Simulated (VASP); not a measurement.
# GaN (R3m) in VASP: notebook

GaN is run at these levels: PBE; tasks: single point.

All numbers are computed with VASP 6.6.1; they aren't measurements. Logs are shortened: lines on timing, memory, paths and dates and some standing lists are left out, and cuts for length are marked.

### 1 The cell of the first run

The structure is trigonal, space group R3m (No. 160). The conventional cell has a = 3.187 Å, b = 3.187 Å, c = 7.806 Å, α = 90.00°, β = 90.00°, γ = 120.00°. Ga (site symmetry 3m) has 4 N at 1.73 to 2.04 Å within 2.3 Å. Within 2.3 Å of N (site symmetry 3m) lie 4 Ga at 1.73 to 2.04 Å.

### 2 Single point, PBE

Contents of INCAR:

```
SYSTEM = GaN
  ALGO = Normal
  EDIFF = 1E-7
  ENCUT = 520
  GGA = PE
  ISIF = 2
  ISMEAR = 0
  LASPH = .TRUE.
  LCHARG = .TRUE.
  LELF = .TRUE.
  LREAL = .FALSE.
  LVHAR = .TRUE.
  LWAVE = .FALSE.
  NBANDS = 16
  NELM = 80
  PREC = Accurate
  SIGMA = 0.05
```

Contents of KPOINTS:

```
k-points
0
G
  10 10 10
  0 0 0
```

Contents of POSCAR:

```
GaN
1.0
    0.0000000000      2.2535006075      2.2535006075
    2.2535006075      0.0000000000      2.2535006075
    2.2535006075      2.2535006075      0.0000000000
Ga N
1 1
Direct
   -0.0288226704     -0.0288226704     -0.0288226704
    0.7500000000      0.7500000000      0.7500000000
```

Potentials or basis: VASP PAW PBE potentials, release 64 (Ga_d, N).

Started as:

```bash
> cat potpaw_PBE.64/Ga_d/POTCAR potpaw_PBE.64/N/POTCAR > POTCAR
> mpirun -np 1 vasp_std > vasp.out
```

OUTCAR:

```text
SYSTEM = GaN
   EDIFF = 1E-7
   ENCUT = 520
   GGA = PE
   ISIF = 2
   ISMEAR = 0
   LASPH = .TRUE.
   LREAL = .FALSE.
   NELM = 80
   PREC = Accurate

 ion  position               nearest neighbor table
   1  0.971  0.971  0.971-   2 1.73   2 2.04   2 2.04   2 2.04
   2  0.750  0.750  0.750-   1 1.73   1 2.04   1 2.04   1 2.04

  LATTYP: Found a face centered cubic cell.
 ALAT       =     4.5070012150

  Lattice vectors:

 A1 = (   0.0000000000,   2.2535006075,   2.2535006075)
 A2 = (   2.2535006075,   0.0000000000,   2.2535006075)
 A3 = (   2.2535006075,   2.2535006075,   0.0000000000)

Analysis of symmetry for initial positions (statically):
=====================================================================
 Subroutine PRICEL returns:
 Original cell was already a primitive cell.

 Routine SETGRP: Setting up the symmetry group for a
 face centered cubic supercell.

 Subroutine GETGRP returns: Found  6 space group operations
 (whereof  6 operations were pure point group operations)
 out of a pool of 48 trial point group operations.

The static configuration has the point symmetry C_3v.

Analysis of symmetry for dynamics (positions and initial velocities):
=====================================================================
 Subroutine PRICEL returns:
 Original cell was already a primitive cell.

 Routine SETGRP: Setting up the symmetry group for a
 face centered cubic supercell.

 Subroutine GETGRP returns: Found  6 space group operations
 (whereof  6 operations were pure point group operations)
 out of a pool of 48 trial point group operations.

The dynamic configuration has the point symmetry C_3v.

 Subroutine INISYM returns: Found  6 space group operations
 (whereof  6 operations are pure point group operations),
 and found     1 'primitive' translations

----------------------------------------------------------------------------------------

                                     Primitive cell

  volume of cell :      22.8877

  direct lattice vectors                    reciprocal lattice vectors
     0.000000000  2.253500607  2.253500607    -0.221877020  0.221877020  0.221877020
     2.253500607  0.000000000  2.253500607     0.221877020 -0.221877020  0.221877020
     2.253500607  2.253500607  0.000000000     0.221877020  0.221877020 -0.221877020

  length of vectors
     3.186931122  3.186931122  3.186931122     0.384302272  0.384302272  0.384302272

  position of ions in fractional coordinates (direct lattice)
     0.971177330  0.971177330  0.971177330
     0.750000000  0.750000000  0.750000000

  ion indices of the primitive-cell ions
   primitive index   ion index
                 1           1
                 2           2

----------------------------------------------------------------------------------------

 KPOINTS: k-points

Automatic generation of k-mesh.
 Grid dimensions read from file:
 generate k-points for:   10   10   10

 Generating k-lattice:

  Cartesian coordinates                     Fractional coordinates (reciprocal lattice)
    -0.022187702  0.022187702  0.022187702     0.100000000  0.000000000  0.000000000
     0.022187702 -0.022187702  0.022187702     0.000000000  0.100000000  0.000000000
     0.022187702  0.022187702 -0.022187702     0.000000000  0.000000000  0.100000000

  Length of vectors
     0.038430227  0.038430227  0.038430227

  Shift w.r.t. Gamma in fractional coordinates (k-lattice)
     0.000000000  0.000000000  0.000000000

 Subroutine IBZKPT returns following result:
 ===========================================

 Found    116 irreducible k-points:

 Following reciprocal coordinates:
            Coordinates               Weight
  0.000000  0.000000  0.000000      1.000000
  0.100000  0.000000  0.000000      6.000000
  0.100000  0.100000  0.100000      2.000000
  0.200000  0.000000  0.000000      6.000000
  0.200000  0.200000  0.200000      2.000000
  0.300000  0.000000  0.000000      6.000000
[... 16 lines left out ...]
  0.100000  0.100000 -0.400000      6.000000
  0.500000  0.400000  0.500000      6.000000
 [... further k-points ...]
   k-points           NKPTS =    116   k-points in BZ     NKDIM =    116   number of bands    NBANDS=     16
   number of dos      NEDOS =    301   number of ions     NIONS =      2
   total plane-waves  NPLWV =  13824
   dimension x,y,z NGX =    24 NGY =   24 NGZ =   24
   dimension x,y,z NGXF=    48 NGYF=   48 NGZF=   48
   ions per type =               1   1
   NGX,Y,Z   is equivalent  to a cutoff of  12.52, 12.52, 12.52 a.u.
   NGXF,Y,Z  is equivalent  to a cutoff of  25.04, 25.04, 25.04 a.u.
 SYSTEM =  GaN
   PREC   = accura    normal or accurate (medium, high low for compatibility)
   ISTART =      0    job   : 0-new  1-cont  2-samecut
   ICHARG =      2    charge: 1-file 2-atom 10-const
   ISPIN  =      1    spin polarized calculation?
   LNONCOLLINEAR =      F non collinear calculations
   LSORBIT =      F    spin-orbit coupling
   LASPH  =      T    aspherical Exc in radial PAW
   ENCUT  =  520.0 eV  38.22 Ry    6.18 a.u.   5.93  5.93  5.93*2*pi/ulx,y,z
   NELM   =     80;   NELMIN=  2; NELMDL= -5     # of ELM steps
   EDIFF  = 0.1E-06   stopping-criterion for ELM
   LREAL  =      F    real-space projection
   EDIFFG = 0.1E-05   stopping-criterion for IOM
   NSW    =      0    number of steps for IOM
   IBRION =     -1    ionic relax: 0-MD 1-quasi-New 2-CG
   NFREE  =      0    steps in history (QN), initial steepest desc. (CG)
   ISIF   =      2    stress and relaxation
   ISYM   =      2    0-nonsym 1-usesym 2-fastsym
   POTIM  = 0.5000    time-step for ionic-motion
   TEBEG  =    0.0;   TEEND  =   0.0 temperature during run
   PSTRESS=    0.0 pullay stress
   NELECT =      18.0000    total number of electrons
   NUPDOWN=      -1.0000    fix difference up-down
   EMIN   =  10.00;   EMAX   =-10.00  energy-range for DOS
   EFERMI =   0.00;   METHOD = LEGACY
   ISMEAR =     0;   SIGMA  =   0.05  broadening in eV -4-tet -1-fermi 0-gaus
   EFERMI_NEDOS =   21; number of points for ismear=-14 and -15
   IALGO  =     38    algorithm
   IMIX   =      4    mixing-type and parameters
     AMIX     =   0.40;   BMIX     =  1.00
     AMIX_MAG =   1.60;   BMIX_MAG =  1.00
  volume/ion in A,a.u.               =      11.44        77.23
  Fermi-wavevector in a.u.,A,eV,Ry     =   1.511117  2.855596 31.068543  2.283473
  Thomas-Fermi vector in A             =   2.621216
   LORBIT       =      0    0 simple, 1 ext, 2 COOP (PROOUT), +10 PAW based schemes
   GGA     = PE    functional components
   LHFCALC =     F    Hartree Fock is set to
   AEXX    =    0.0000 exact exchange contribution
   IVDW    =     0    specifies the selected vdW correction
   LEPSILON=     F    determine dielectric tensor
   LRPA    =     F    only Hartree local field effects (RPA)
 non-spin polarized calculation
 Gauss-broadening in eV      SIGMA  =   0.05
  energy-cutoff  :      520.00
  volume of cell :       22.89
 maximum number of plane-waves:       636
   NGX = 11   NGY = 11   NGZ = 11

 number of electron      18.0000001 magnetization

 Free energy of the ion-electron system (eV)
  ---------------------------------------------------
  ext. energy  EPLUGINS =         0.00000000
  ---------------------------------------------------
  free energy    TOTEN  =       -11.69055411 eV

  energy without entropy =      -11.69055411  energy(sigma->0) =      -11.69055411

 E-fermi :   5.8361     XC(G=0): -11.6626

 val. band max:        5.5088482124   @ k =   0.0000   0.0000   0.0000
 cond. band min:       7.0149140353   @ k =   0.0000   0.0000   0.0000
 fundamental gap:      1.5060658230
 Fermi energy:         5.8360535975

 k-point     1 :       0.0000    0.0000    0.0000
  band No.  band energies     occupation
      1     -10.9020      2.00000
      2      -8.2251      2.00000
      3      -8.2230      2.00000
      4      -8.2230      2.00000
      5      -7.9553      2.00000
      6      -7.9553      2.00000
[... 8 lines left out ...]
     15      23.8157      0.00000
     16      23.8157      0.00000

 k-point     2 :       0.1000    0.0000    0.0000
  band No.  band energies     occupation
      1     -10.8031      2.00000
      2      -8.2668      2.00000
      3      -8.2142      2.00000
      4      -8.1186      2.00000
      5      -7.9567      2.00000
      6      -7.9556      2.00000
[... 8 lines left out ...]
     15      22.7744      0.00000
     16      23.0647      0.00000

 k-point     3 :       0.1000    0.1000    0.1000
  band No.  band energies     occupation
      1     -10.7853      2.00000
      2      -8.2051      2.00000
      3      -8.2051      2.00000
      4      -8.1877      2.00000
      5      -7.9570      2.00000
      6      -7.9570      2.00000
[... 8 lines left out ...]
     15      22.5241      0.00000
     16      22.9103      0.00000

 k-point     4 :       0.2000    0.0000    0.0000
  band No.  band energies     occupation
      1     -10.5529      2.00000
      2      -8.2716      2.00000
      3      -8.1957      2.00000
      4      -7.9592      2.00000
      5      -7.9554      2.00000
      6      -7.8906      2.00000
[... 8 lines left out ...]
     15      22.1871      0.00000
     16      22.3189      0.00000
[... 324 lines left out ...]
 k-point    22 :       0.5000    0.1000    0.0000
  band No.  band energies     occupation
      1     -10.0129      2.00000
      2      -8.2204      2.00000
      3      -8.1762      2.00000
      4      -7.9388      2.00000
      5      -7.9152      2.00000
      6      -6.5584      2.00000
[... 8 lines left out ...]
     15      24.2208      0.00000
     16      25.5435      0.00000

 k-point    23 :       0.1000    0.1000   -0.4000
  band No.  band energies     occupation
      1     -10.0088      2.00000
      2      -8.2432      2.00000
      3      -8.1586      2.00000
      4      -7.9516      2.00000
      5      -7.9117      2.00000
      6      -6.5505      2.00000
[... 8 lines left out ...]
     15      23.4365      0.00000
     16      25.9519      0.00000

 k-point    24 :       0.5000    0.4000    0.5000
  band No.  band energies     occupation
      1      -9.8871      2.00000
      2      -8.1318      2.00000
      3      -8.1079      2.00000
      4      -7.9078      2.00000
      5      -7.8733      2.00000
      6      -6.5194      2.00000
[... 8 lines left out ...]
     15      23.7483      0.00000
     16      24.4140      0.00000

 [... further k-points ...]

------------------------ aborting loop because EDIFF is reached ----------------------------------------

  FORCE on cell =-STRESS in cart. coord.  units (eV):
  Direction    XX          YY          ZZ          XY          YZ          ZX
  --------------------------------------------------------------------------------------
  -------------------------------------------------------------------------------------
  Total        1.7409733      1.7409733      1.7409733      1.9554881      1.9554881      1.9554881
  in kB      121.8707967    121.8707967    121.8707967    136.8871605    136.8871605    136.8871605
  external PRESSURE =     121.8707967 kB  Pullay stress =       0.0000000 kB

 VOLUME and BASIS-vectors are now :
 -----------------------------------------------------------------------------
  energy-cutoff  :      520.00
  volume of cell :       22.89
      direct lattice vectors                 reciprocal lattice vectors
     0.000000000  2.253500607  2.253500607    -0.221877020  0.221877020  0.221877020
     2.253500607  0.000000000  2.253500607     0.221877020 -0.221877020  0.221877020
     2.253500607  2.253500607  0.000000000     0.221877020  0.221877020 -0.221877020

 POSITION                                       TOTAL-FORCE (eV/Angst)
 -----------------------------------------------------------------------------------
      4.37710      4.37710      4.37710         2.769347      2.769347      2.769347
      3.38025      3.38025      3.38025        -2.769347     -2.769347     -2.769347
 -----------------------------------------------------------------------------------
    total drift:                                0.000017      0.000017      0.000015

  FREE ENERGIE OF THE ION-ELECTRON SYSTEM (eV)
  ---------------------------------------------------
  free  energy   TOTEN  =       -11.6905541126 eV

  energy  without entropy=      -11.6905541126  energy(sigma->0) =      -11.69055411
```

Run time: 32 s. Hardware: 1 thread of Intel Xeon 6975P-C, shared host; peak memory 0.17 GiB.

Results:

```yaml
Free_energy: -11.6906 eV
Pressure: 12.2 GPa
Largest_force: 4.797 eV/Å
Band_gap_on_the_k_mesh: 1.51 eV, direct
```

Forces in eV/Å, atoms in the order of the input:
```
Ga   2.769  2.769  2.769
N   -2.769 -2.769 -2.769
```

Stress tensor (GPa, compression positive):
```
12.19 13.69 13.69
13.69 12.19 13.69
13.69 13.69 12.19
```

Caveat: the cell differs from its parent crystal (all Ga atoms moved +0.225 Å, as atom 1 towards its neighbour atom 2 (N) at 1.952 Å); forces of over 1 eV/Å act on the atoms, so gaps and moduli don't describe the material at rest.

(Part 1 of 2 ends here.)
